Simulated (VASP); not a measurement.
# Ta (Im-3m) in VASP: notebook, part 2 of 2

VASP 6.6.1. The steps go on from the part before.

## 6. Single point, PBE

INCAR reads:

```
PREC = Accurate
ENCUT = 500
EDIFF = 1E-6
ISMEAR = 0
SIGMA = 0.025
LREAL = F
LASPH = T
NELM = 120
ALGO = Normal
ISIF = 2
LWAVE = F
LCHARG = F
GGA = PE
NBANDS = 12
GGA_COMPAT = F
```

KPOINTS reads:

```
Automatic mesh
0
Gamma
  13 13 13
```

POSCAR reads:

```
Ta
1.0
   -1.6512800000      1.6512800000      1.6512800000
    1.6512800000     -1.6512800000      1.6512800000
    1.6512800000      1.6512800000     -1.6512800000
Ta
1
Direct
    0.0000000000      0.0000000000      0.0000000000
```

Potentials or basis: VASP PAW PBE potentials, release 64 (Ta_pv).

Started as:

```sh
$ cat potpaw_PBE.64/Ta_pv/POTCAR > POTCAR
$ mpirun -np 1 vasp_std > vasp.out
```

OUTCAR:

```text
PREC = Accurate
   ENCUT = 500
   EDIFF = 1E-6
   ISMEAR = 0
   LREAL = F
   LASPH = T
   NELM = 120
   ISIF = 2
   GGA = PE

 ion  position               nearest neighbor table
   1  0.000  0.000  0.000-

  LATTYP: Found a body centered cubic cell.
 ALAT       =     3.3025600000

  Lattice vectors:

 A1 = (  -1.6512800000,   1.6512800000,   1.6512800000)
 A2 = (   1.6512800000,  -1.6512800000,   1.6512800000)
 A3 = (   1.6512800000,   1.6512800000,  -1.6512800000)

Analysis of symmetry for initial positions (statically):
=====================================================================
 Subroutine PRICEL returns:
 Original cell was already a primitive cell.

 Routine SETGRP: Setting up the symmetry group for a
 body centered cubic supercell.

 Subroutine GETGRP returns: Found 48 space group operations
 (whereof 48 operations were pure point group operations)
 out of a pool of 48 trial point group operations.

The static configuration has the point symmetry O_h .

Analysis of symmetry for dynamics (positions and initial velocities):
=====================================================================
 Subroutine PRICEL returns:
 Original cell was already a primitive cell.

 Routine SETGRP: Setting up the symmetry group for a
 body centered cubic supercell.

 Subroutine GETGRP returns: Found 48 space group operations
 (whereof 48 operations were pure point group operations)
 out of a pool of 48 trial point group operations.

The dynamic configuration has the point symmetry O_h .

 Subroutine INISYM returns: Found 48 space group operations
 (whereof 48 operations are pure point group operations),
 and found     1 'primitive' translations

----------------------------------------------------------------------------------------

                                     Primitive cell

  volume of cell :      18.0104

  direct lattice vectors                    reciprocal lattice vectors
    -1.651280000  1.651280000  1.651280000     0.000000000  0.302795407  0.302795407
     1.651280000 -1.651280000  1.651280000     0.302795407  0.000000000  0.302795407
     1.651280000  1.651280000 -1.651280000     0.302795407  0.302795407  0.000000000

  length of vectors
     2.860100858  2.860100858  2.860100858     0.428217371  0.428217371  0.428217371

  position of ions in fractional coordinates (direct lattice)
     0.000000000  0.000000000  0.000000000

  ion indices of the primitive-cell ions
   primitive index   ion index
                 1           1

----------------------------------------------------------------------------------------

 KPOINTS: Automatic mesh

Automatic generation of k-mesh.
 Grid dimensions read from file:
 generate k-points for:   13   13   13

 Generating k-lattice:

  Cartesian coordinates                     Fractional coordinates (reciprocal lattice)
     0.000000000  0.023291954  0.023291954     0.076923077  0.000000000  0.000000000
     0.023291954  0.000000000  0.023291954     0.000000000  0.076923077  0.000000000
     0.023291954  0.023291954  0.000000000     0.000000000  0.000000000  0.076923077

  Length of vectors
     0.032939798  0.032939798  0.032939798

  Shift w.r.t. Gamma in fractional coordinates (k-lattice)
     0.000000000  0.000000000  0.000000000

 Subroutine IBZKPT returns following result:
 ===========================================

 Found     84 irreducible k-points:

 Following reciprocal coordinates:
            Coordinates               Weight
  0.000000  0.000000  0.000000      1.000000
  0.076923  0.000000  0.000000     12.000000
  0.153846  0.000000  0.000000     12.000000
  0.230769  0.000000  0.000000     12.000000
  0.307692  0.000000  0.000000     12.000000
  0.384615  0.000000  0.000000     12.000000
[... 16 lines left out ...]
  0.153846  0.076923  0.076923     24.000000
  0.230769  0.076923  0.076923     24.000000
 [... further k-points ...]
   k-points           NKPTS =     84   k-points in BZ     NKDIM =     84   number of bands    NBANDS=     12
   number of dos      NEDOS =    301   number of ions     NIONS =      1
   total plane-waves  NPLWV =  13824
   dimension x,y,z NGX =    24 NGY =   24 NGZ =   24
   dimension x,y,z NGXF=    48 NGYF=   48 NGZF=   48
   ions per type =               1
   NGX,Y,Z   is equivalent  to a cutoff of  13.95, 13.95, 13.95 a.u.
   NGXF,Y,Z  is equivalent  to a cutoff of  27.90, 27.90, 27.90 a.u.
 SYSTEM =  unknown system
   PREC   = accura    normal or accurate (medium, high low for compatibility)
   ISTART =      0    job   : 0-new  1-cont  2-samecut
   ICHARG =      2    charge: 1-file 2-atom 10-const
   ISPIN  =      1    spin polarized calculation?
   LNONCOLLINEAR =      F non collinear calculations
   LSORBIT =      F    spin-orbit coupling
   LASPH  =      T    aspherical Exc in radial PAW
   ENCUT  =  500.0 eV  36.75 Ry    6.06 a.u.   5.21  5.21  5.21*2*pi/ulx,y,z
   NELM   =    120;   NELMIN=  2; NELMDL= -5     # of ELM steps
   EDIFF  = 0.1E-05   stopping-criterion for ELM
   LREAL  =      F    real-space projection
[... 7 lines left out ...]
   TEBEG  =    0.0;   TEEND  =   0.0 temperature during run
   PSTRESS=    0.0 pullay stress
   NELECT =      11.0000    total number of electrons
   NUPDOWN=      -1.0000    fix difference up-down
   EMIN   =  10.00;   EMAX   =-10.00  energy-range for DOS
   EFERMI =   0.00;   METHOD = LEGACY
   ISMEAR =     0;   SIGMA  =   0.03  broadening in eV -4-tet -1-fermi 0-gaus
   EFERMI_NEDOS =   21; number of points for ismear=-14 and -15
   IALGO  =     38    algorithm
   IMIX   =      4    mixing-type and parameters
     AMIX     =   0.40;   BMIX     =  1.00
     AMIX_MAG =   1.60;   BMIX_MAG =  1.00
  volume/ion in A,a.u.               =      18.01       121.54
  Fermi-wavevector in a.u.,A,eV,Ry     =   1.388988  2.624806 26.249534  1.929286
  Thomas-Fermi vector in A             =   2.513061
   LORBIT       =      0    0 simple, 1 ext, 2 COOP (PROOUT), +10 PAW based schemes
   GGA     = PE    functional components
   LHFCALC =     F    Hartree Fock is set to
   AEXX    =    0.0000 exact exchange contribution
   IVDW    =     0    specifies the selected vdW correction
   LEPSILON=     F    determine dielectric tensor
   LRPA    =     F    only Hartree local field effects (RPA)
 non-spin polarized calculation
 Gauss-broadening in eV      SIGMA  =   0.03
  energy-cutoff  :      500.00
  volume of cell :       18.01
 maximum number of plane-waves:       472
 NGX is ok and might be reduce to    24

 number of electron      11.0000002 magnetization

 Free energy of the ion-electron system (eV)
  ---------------------------------------------------
  ext. energy  EPLUGINS =         0.00000000
  ---------------------------------------------------
  free energy    TOTEN  =       -11.80864148 eV

  energy without entropy =      -11.80820812  energy(sigma->0) =      -11.80842480

 E-fermi :   5.4386     XC(G=0): -12.6211

 val. band max:        5.4309467455   @ k =  -0.3846   0.4615   0.1538
 cond. band min:       5.4787741031   @ k =   0.2308   0.0000   0.0000
 fundamental gap:      0.0478273576
 Fermi energy:         5.4385789806

 k-point     1 :       0.0000    0.0000    0.0000
  band No.  band energies     occupation
      1     -27.5986      2.00000
      2     -27.5986      2.00000
      3     -27.5986      2.00000
      4      -2.4294      2.00000
      5       6.2147      0.00000
      6       6.2147      0.00000
      7       6.2147      0.00000
      8       9.4891      0.00000
      9       9.4891      0.00000
     10      20.1638      0.00000
     11      20.4994      0.00000
     12      20.4994      0.00000

 k-point     2 :       0.0769    0.0000    0.0000
  band No.  band energies     occupation
      1     -27.6716      2.00000
      2     -27.6210      2.00000
      3     -27.5990      2.00000
      4      -2.1661      2.00000
      5       6.0446      0.00000
      6       6.1612      0.00000
      7       6.4735      0.00000
      8       9.2244      0.00000
      9       9.4902      0.00000
     10      20.1638      0.00000
     11      20.7323      0.00000
     12      20.9610      0.00000
[... 316 lines left out ...]
 k-point    24 :       0.2308    0.0769    0.0769
  band No.  band energies     occupation
      1     -28.4406      2.00000
      2     -27.8562      2.00000
      3     -27.6633      2.00000
      4       1.0460      2.00000
      5       4.3841      2.00000
      6       4.8106      2.00000
      7       9.2950      0.00000
      8       9.9143      0.00000
      9      11.0485      0.00000
     10      20.1082      0.00000
     11      20.2118      0.00000
     12      20.4391      0.00000

 [... further k-points ...]
[... 5 lines left out ...]
  --------------------------------------------------------------------------------------
  -------------------------------------------------------------------------------------
  Total        0.4634062      0.4634062      0.4634062      0.0000000     -0.0000000      0.0000000
  in kB       41.2240140     41.2240140     41.2240140      0.0000000     -0.0000000      0.0000000
  external PRESSURE =      41.2240140 kB  Pullay stress =       0.0000000 kB

 VOLUME and BASIS-vectors are now :
 -----------------------------------------------------------------------------
  energy-cutoff  :      500.00
  volume of cell :       18.01
      direct lattice vectors                 reciprocal lattice vectors
    -1.651280000  1.651280000  1.651280000     0.000000000  0.302795407  0.302795407
     1.651280000 -1.651280000  1.651280000     0.302795407  0.000000000  0.302795407
     1.651280000  1.651280000 -1.651280000     0.302795407  0.302795407  0.000000000

 POSITION                                       TOTAL-FORCE (eV/Angst)
 -----------------------------------------------------------------------------------
      0.00000      0.00000      0.00000         0.000000      0.000000     -0.000000
 -----------------------------------------------------------------------------------
    total drift:                                0.000000      0.000000      0.000000

  FREE ENERGIE OF THE ION-ELECTRON SYSTEM (eV)
  ---------------------------------------------------
  free  energy   TOTEN  =       -11.8086414811 eV

  energy  without entropy=      -11.8082081154  energy(sigma->0) =      -11.80842480
```

stdout:

```text
POSCAR found type information on POSCAR Ta
 POSCAR found :  1 types and       1 ions
 scaLAPACK will be used
 LDA part: xc-table for (Slater+PW92), standard interpolation
 POSCAR, INCAR and KPOINTS ok, starting setup
 FFT: planning ... GRIDC
 FFT: planning ... GRID_SOFT
 FFT: planning ... GRID
 WAVECAR not read
 entering main loop
```

It took 9.2 s on 1 thread of Intel Xeon 8259CL, shared host; peak memory 0.15 GiB.

Results:

* Free energy: -11.8086 eV
* Pressure: 4.1 GPa
* Band gap on the k mesh: zero (an odd number of electrons rules out a gap without spin polarisation)

Caveat: the cell stands under pressure; spin-orbit coupling is left out, which moves the levels of the heavy elements.

## 7. The runs side by side

| smearing | gap on the mesh (eV) | pressure (GPa) |
| --- | --- | --- |
| gaussian 0.25 eV | none | 3.5 |
| gaussian 0.15 eV | none | 3.6 |
| gaussian 0.1 eV | none | 3.8 |
| gaussian 0.05 eV | none | 4.0 |
| gaussian 0.025 eV | none | 4.1 |

Alike in all rows: task single point; level PBE; potentials or basis VASP PAW PBE potentials, release 64 (Ta_pv); no spin polarisation; cell as given; k mesh 13 × 13 × 13; cutoff (eV) 500.

Caveats: the cell stands under pressure; spin-orbit coupling is left out, which moves the levels of the heavy elements; so wide a smearing shifts energies and pressures (at least some runs).

Total energies depend on the potentials used, so only differences within one code and one set of settings carry meaning.

The gap in the log of VASP goes by the Fermi energy; the results here count the filled bands.